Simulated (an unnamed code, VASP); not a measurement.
## CsTl: VASP beside the unnamed code

```
CELL_PARAMETERS angstrom
4.26545 0.00000 0.00000
-2.13273 3.69399 0.00000
0.00000 0.00000 13.58134
ATOMIC_POSITIONS crystal
Cs 0.33333 0.66667 0.05248
Cs 0.66667 0.33333 0.55248
Tl 0.33333 0.66667 0.32962
Tl 0.66667 0.33333 0.82962
```

Alike in both runs: functional PBE; k mesh 6 × 6 × 2; occupations gaussian, width 0.1 eV; no spin polarisation.

The unnamed code relaxed the structure, and its values are those at the end. VASP's run is a single point on that final structure, the one shown.

|  | VASP | unnamed code |
| --- | --- | --- |
| version | VASP 6.6.1 | unnamed code |
| potentials or method | VASP PAW PBE potentials, release 64 (Cs_sv, Tl_d) | scalar-relativistic, plane waves, PAW |
| plane-wave cutoff (eV) | 520 | 420 |
| valence electrons in the cell | 44 | 44 |

```tsv
	VASP	unnamed code	unnamed code less VASP
gap on the k mesh at the Fermi level (eV)	none	none	-
pressure (GPa)	0.0	0.0	0.00
```

A gap of «none» marks a metal or a gap that the smearing closes.

Spin-orbit coupling is off throughout.

Run times:

- unnamed code: 210 s of wall time on 1 thread of an Arm Neoverse V1, started by `dft run input.yaml --threads 1 --pin off --max-ram 2560MiB --backend cpu --events-out ev --progress --plain --runs-dir out`.

Each run was timed once on a host shared with other jobs, which can slow it. The unnamed code's time covers its whole relaxation, of 24 steps. The unnamed code was a development build. These times show the scale of the cost.
